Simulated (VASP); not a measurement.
A run of VASP 6.6.1 is set up as follows.

INCAR

```
SYSTEM = CaMn2Bi2
PREC = Accurate ; ENCUT = 520
EDIFF = 1E-6 ; ISMEAR = -1
SIGMA = 0.1 ; LREAL = .False.
LASPH = .True. ; NELM = 150
ALGO = Normal ; ISIF = 2
LWAVE = .False. ; LCHARG = .True.
ISPIN = 2 ; MAGMOM = 0 2.8 -2.8 0 0
LORBIT = 11 ; LMAXMIX = 4
GGA = PE ; LELF = .True.
LVHAR = .True. ; NBANDS = 45
```

The input KPOINTS:

```
regular mesh
0
Gamma
  7 7 4
  0 0 0
```

POSCAR

```
CaMn2Bi2
1.0
    4.6263820000      0.0000000000      0.0000000000
   -2.3131910000      4.0065640000      0.0000000000
    0.0000000000      0.0000000000      7.7287920000
Ca Mn Bi
1 2 2
Direct
    0.0000000000      0.0000000000      0.0000000000
    0.6666666667      0.3333333333      0.6207350000
    0.3333333333      0.6666666667      0.3792650000
    0.6666666667      0.3333333333      0.2488090000
    0.3333333333      0.6666666667      0.7511910000
```

Potentials or basis: VASP PAW PBE potentials, release 64 (Ca_sv, Mn_pv, Bi_d).

Run with:

```sh
$ cat potpaw_PBE.64/Ca_sv/POTCAR potpaw_PBE.64/Mn_pv/POTCAR potpaw_PBE.64/Bi_d/POTCAR > POTCAR
$ mpirun -np 1 vasp_std > vasp.out
```

Problem. Predict the site moments.

Solution. Ca +0.00; Mn +4.03, -4.03; Bi +0.01, -0.01 μB.

Problem. Estimate the pressure.

Solution. -1.4 GPa.

Problem. Estimate the largest force.

Solution. 0.362 eV/Å.

Forces on the atoms (eV/Å):
```
Ca   0.000  0.000  0.000
Mn   0.000  0.000 -0.362
Mn   0.000  0.000  0.362
Bi   0.000  0.000  0.348
Bi   0.000  0.000 -0.348
```

Caveat: the antiferromagnetic order is the one typed at the start, and another may lie lower.

Time and hardware: the PBE single point behind this (5 atoms in its input) needed 10 min of wall time on one MPI rank of Intel Xeon 8481C. The host was shared, so the time is rough.
